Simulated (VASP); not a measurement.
Wanted: the native input for a VASP 6.6.1 run.

```yaml
Task: single point
Functional: PBE
Potentials_or_basis: VASP PAW PBE potentials, release 64 (Se, In_d)
Cutoff: 500 eV
k_mesh: 4 × 4 × 4
Occupations: fermi-dirac, width 0.1 eV
Spin: no spin polarisation
Dipole_correction: no
Further_INCAR_settings: ALGO = Normal; EDIFF = 1e-06; NBANDS = 30
```

The structure of In3Se lies in POSCAR:

```
In3Se
1.0
    5.9630928476      0.0000000000      0.0000000000
    0.0000000000      5.9630928476      0.0000000000
    0.0000000000      0.0000000000      5.9630928476
Se In
1 3
Direct
    0.0000000000      0.0000000000      0.0000000000
    0.5000000000      0.0000000000      0.0000000000
    0.0000000000      0.0000000000      0.5000000000
    0.0000000000      0.5000000000      0.0000000000
```

These files were run (other wordings do the same):

INCAR

```
PREC = Accurate ; ENCUT = 500
EDIFF = 1E-6 ; ISMEAR = -1
SIGMA = 0.1 ; LREAL = False
LASPH = True ; NELM = 120
ALGO = Normal ; ISIF = 2
LWAVE = False ; LCHARG = False
GGA = PE ; NBANDS = 30
GGA_COMPAT = False
```

KPOINTS

```
Automatic mesh
0
Gamma
  4 4 4
```

Potentials or basis: VASP PAW PBE potentials, release 64 (Se, In_d).

Run with:

```bash
$ cat potpaw_PBE.64/Se/POTCAR potpaw_PBE.64/In_d/POTCAR > POTCAR
$ mpirun -np 1 vasp_std > vasp.out
```

Results of the run:

| Item | Value |
| --- | --- |
| Pressure | 0.0 GPa |
| Band gap on the k mesh | zero (an odd number of electrons rules out a gap without spin polarisation) |

Caveat: spin-orbit coupling is left out, which moves the levels of the heavy elements.

Wall time 85 s on 1 thread of Intel(R) Xeon(R) Processor (Emerald Rapids), on a shared host, peak memory 0.33 GiB.
